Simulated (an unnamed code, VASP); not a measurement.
# AlRu: VASP beside the unnamed code

```
CELL_PARAMETERS angstrom
3.00408 0.00000 0.00000
0.00000 2.82384 0.00000
0.00000 0.00000 3.00408
ATOMIC_POSITIONS crystal
Al 0.00000 0.00000 0.00000
Ru 0.50000 0.50000 0.50000
```

Change from the starting cell: strain -0.0600 x Voigt [0, 1, 0, 0, 0, 0], atoms carried along.

Alike in both runs: task single point; functional PBE; k mesh 20 × 20 × 20; occupations gaussian, width 0.15 eV; no spin polarisation.

|  | VASP | unnamed code |
| --- | --- | --- |
| version | VASP 6.6.1 | unnamed code |
| potentials or method | VASP PAW PBE potentials, release 64 (Al, Ru_pv) | scalar-relativistic, plane waves, PAW |
| plane-wave cutoff (eV) | 520 | 420 |
| valence electrons in the cell | 17 | 19 |

The unnamed code gave:

```
gap on the k mesh at the Fermi level (eV)                     : none
pressure (GPa)                                                : 14.9
traceless stress, the component that is largest in VASP (GPa) : 8.88
```

Task: What did VASP give for the same quantities?

Result: gap on the k mesh at the Fermi level (eV): none; pressure (GPa): 14.9; traceless stress, the component that is largest in VASP (GPa): 8.89.

A gap of «none» marks a metal or a gap that the smearing closes. VASP's potentials hold 17 valence electrons a cell and the unnamed code's 19, so a difference there can come from the potentials and not from the codes.

Time and hardware:

|  | VASP | unnamed code |
| --- | --- | --- |
| wall time | not given | 11 s |
| run on | 1 core | 1 thread |
| processor | Intel Xeon 6975P-C (Granite Rapids) | Arm Neoverse V2 |
| launch command | `mpirun -np 1 vasp_std > vasp.out` | `dft run input.yaml --threads 1 --pin off --max-ram 2560MiB --backend cpu --events-out ev --progress --plain --runs-dir out` |

Each run was timed once on a shared host, so it is rough. A time includes anything else that the run computed. The unnamed code was a development build. These times show the scale of the cost.
